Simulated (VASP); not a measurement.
A run of VASP 6.6.1 is set up as follows.

INCAR

```
SYSTEM = V2GeO2
  PREC = Accurate
  ENCUT = 520
  EDIFF = 1E-6
  ISMEAR = 0
  SIGMA = 0.1
  LREAL = .FALSE.
  LASPH = .TRUE.
  NELM = 100
  ALGO = Fast
  ISIF = 2
  LWAVE = .FALSE.
  LCHARG = .FALSE.
  GGA = PE
  NBANDS = 34
```

The input KPOINTS:

```
Automatic mesh
0
G
  12 12 4
  0 0 0
```

Contents of POSCAR:

```
V2GeO2
1.0
    2.9282769718      0.0000000000      0.0000000000
   -1.4641384859      2.5359622469      0.0000000000
    0.0000000000      0.0000000000      9.3349896428
V Ge O
2 1 2
Direct
    0.3333333333      0.6666666667      0.2277622703
    0.6666666667      0.3333333333      0.7722377297
    0.0000000000      0.0000000000      0.0000000000
    0.6666666667      0.3333333333      0.3201131652
    0.3333333333      0.6666666667      0.6798868348
```

Potentials or basis: VASP PAW PBE potentials, release 64 (V_sv, Ge_d, O).

The run is started by

```sh
$ cat potpaw_PBE.64/V_sv/POTCAR potpaw_PBE.64/Ge_d/POTCAR potpaw_PBE.64/O/POTCAR > POTCAR
$ mpirun -np 1 vasp_std > vasp.out
```

(1) What does it give for the band gap on the k mesh?

(2) What does it give for the largest force?

(3) What does it give for the pressure?

Answers

(1) zero (bands 26 and 27 overlap by 0.48 eV).

(2) 0.079 eV/Å.

(3) 0.7 GPa.

Caveat: the run has no spin polarisation.

Timing: the PBE single point behind this (5 atoms in its input) took 9.3 min of wall time on one MPI rank of virtual AMD Turin. The host was shared with other jobs.
